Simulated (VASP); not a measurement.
A run of VASP 6.6.1 is set up as follows.

POSCAR

```
Ge
1.0
    4.0581567079      0.0000000000      0.0000000000
   -2.0290783540      3.5144668016      0.0000000000
    0.0000000000      0.0000000000     22.5329916876
Ge
6
Direct
    0.3333333333      0.6666666667      0.3328452832
    0.6666666667      0.3333333333      0.3701445245
    0.6666666667      0.3333333333      0.4813503793
    0.3333333333      0.6666666667      0.5186496207
    0.3333333333      0.6666666667      0.6298554755
    0.6666666667      0.3333333333      0.6671547168
```

INCAR.step1

```
SYSTEM = Ge
ALGO = Normal
DIPOL = 0.5 0.5 0.500
EDIFF = 1E-4
ENCUT = 520
GGA = PE
IDIPOL = 3
ISMEAR = 0
LASPH = .True.
LCHARG = .False.
LDIPOL = .True.
LREAL = .False.
LWAVE = .True.
NBANDS = 51
NELM = 100
PREC = Accurate
SIGMA = 0.1
```

Contents of INCAR.step2:

```
SYSTEM = Ge
ALGO = Normal
DIPOL = 0.5 0.5 0.500
EDIFF = 1E-6
ENCUT = 520
IDIPOL = 3
ISIF = 2
ISMEAR = 0
ISTART = 1
LASPH = .True.
LCHARG = .False.
LDIPOL = .True.
LMIXTAU = .True.
LREAL = .False.
LWAVE = .False.
METAGGA = R2SCAN
NBANDS = 51
NELM = 100
PREC = Accurate
SIGMA = 0.1
```

KPOINTS

```
k-points
0
Gamma
  9 9 1
  0 0 0
```

Potentials or basis: VASP PAW PBE potentials, release 64 (Ge_d).

The run is started by

```bash
$ cat potpaw_PBE.64/Ge_d/POTCAR > POTCAR
$ cp INCAR.step1 INCAR
$ mpirun -np 1 vasp_std > vasp.out
$ cp INCAR.step2 INCAR
$ mpirun -np 1 vasp_std > vasp.out
```

Q: Estimate the largest force.

A: 0.393 eV/Å.

Q: Estimate the band gap on the k mesh.

A: Zero (bands 42 and 43 overlap by 0.38 eV).

Forces on the atoms (eV/Å):
```
Ge   0.000  0.000  0.393
Ge   0.000  0.000 -0.386
Ge   0.000  0.000  0.224
Ge   0.000  0.000 -0.224
Ge   0.000  0.000  0.386
Ge   0.000  0.000 -0.393
```

Caveat: the PAW data sets were made with another functional, which shifts forces and pressure a little.

Timing: the r2SCAN single point behind this (6 atoms in its input) took 15 min (wall time) on one MPI rank of Intel Xeon Platinum 8488C (Sapphire Rapids). The host was shared with other jobs, which can slow a run.
